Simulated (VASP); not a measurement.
# Ti4Bi2Te: single point with PBE

Ti4Bi2Te:

```
Ti Bi Te
1.0
     5.73079    0.00000    0.00000
    -2.86540    4.96301    0.00000
     0.00000    0.00000    5.19757
Ti Bi Te
4 2 1
Direct
  0.50000 0.00000 0.50000
  0.00000 0.50000 0.50000
  0.50000 0.50000 0.50000
  0.00000 0.00000 0.00000
  0.33333 0.66667 0.00038
  0.66667 0.33333 0.99962
  0.00000 0.00000 0.50000
```

The cell was generated, and may not be a known phase.

```json
{
 "Program": "VASP 6.6.1",
 "Task": "single point",
 "Functional": "PBE",
 "Potentials or basis": "VASP PAW PBE potentials, release 64 (Ti_sv, Bi_d, Te)",
 "Cutoff": "550 eV",
 "k mesh": "3 × 3 × 3",
 "Occupations": "gaussian, width 0.2 eV",
 "Spin": "no spin polarisation",
 "Dipole correction": "no",
 "Second try": "not_converged",
 "Further INCAR settings": "ALGO = All; EDIFF = 1e-06; NBANDS = 51"
}
```

The pressure is -0.3 GPa and the largest force is 0.012 eV/Å. The band gap on the k mesh is zero (bands 42 and 43 overlap by 0.44 eV).

Forces in eV/Å, atoms in the order of the input:
```
Ti   0.000  0.000  0.000
Ti   0.000  0.000  0.000
Ti   0.000  0.000  0.000
Ti   0.000  0.000  0.000
Bi   0.000  0.000 -0.012
Bi   0.000  0.000  0.012
Te   0.000  0.000  0.000
```

Levels at points of the mesh, in eV from the Fermi level:
| k point | band 39 | band 40 | band 41 | band 42 | band 43 | band 44 | band 45 | band 46 |
| --- | --- | --- | --- | --- | --- | --- | --- | --- |
| (0.00, 0.00, 0.00) | -1.68 | -1.36 | -1.36 | -0.24 | 0.06 | 0.06 | 0.77 | 0.77 |

Run time: 97 s on 4 MPI ranks on Intel(R) Xeon(R) 6975P-C (Granite Rapids) (shared host), peak memory 0.34 GiB a rank.

Caveat: the k points lie up to 0.42 Å⁻¹ apart; spin-orbit coupling is left out, which moves the levels of the heavy elements.
